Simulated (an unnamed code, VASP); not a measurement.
## SiGe2 in VASP and in the unnamed code

```xyz
3
Lattice="2.9738 -2.4375 -0.0145 2.9738 2.4375 -0.0145 -0.9556 0.0000 3.7255" Properties=species:S:1:pos:R:3 pbc="T T T"
Si   -0.4778    0.0000    1.8627
Ge    1.7556    0.0000    0.6482
Ge    3.2363    0.0000    3.0483
```

Change from the starting cell: the structure that the rattled cell fell into.

Alike in both runs: functional PBE; k mesh 12 × 12 × 12; occupations gaussian, width 0.1 eV; no spin polarisation.

The unnamed code relaxed the structure, and its values are those at the end. VASP's run is a single point on that final structure, the one shown.

|  | VASP | unnamed code |
| --- | --- | --- |
| version | VASP 6.6.1 | unnamed code |
| potentials or method | VASP PAW PBE potentials, release 64 (Si, Ge_d) | scalar-relativistic, plane waves, PAW |
| plane-wave cutoff (eV) | 500 | 420 |
| valence electrons in the cell | 32 | 32 |

The unnamed code gave:

| Item | Value |
| --- | --- |
| gap on the k mesh at the Fermi level (eV) | none |
| pressure (GPa) | 0.0 |

Q: Which values does VASP return?

A: gap on the k mesh at the Fermi level (eV): none; pressure (GPa): -0.2.

A gap of «none» marks a metal or a gap that the smearing closes. With one functional, cell and mesh, what is left measures potentials, basis and numerics.

How long it took:

|  | VASP | unnamed code |
| --- | --- | --- |
| wall time | not given | 213 s |
| run on | 1 core | 1 thread |
| processor | virtual AMD Turin | Arm Neoverse V1 |
| launch command | `mpirun -np 1 vasp_std > vasp.out` | `dft run input.yaml --threads 1 --pin off --max-ram 2560MiB --backend cpu --events-out ev --progress --plain --runs-dir out` |

Each time is that of a single run on a host shared with other jobs, which can slow it. The unnamed code's time covers its whole relaxation, of 8 steps. The unnamed code was a development build.
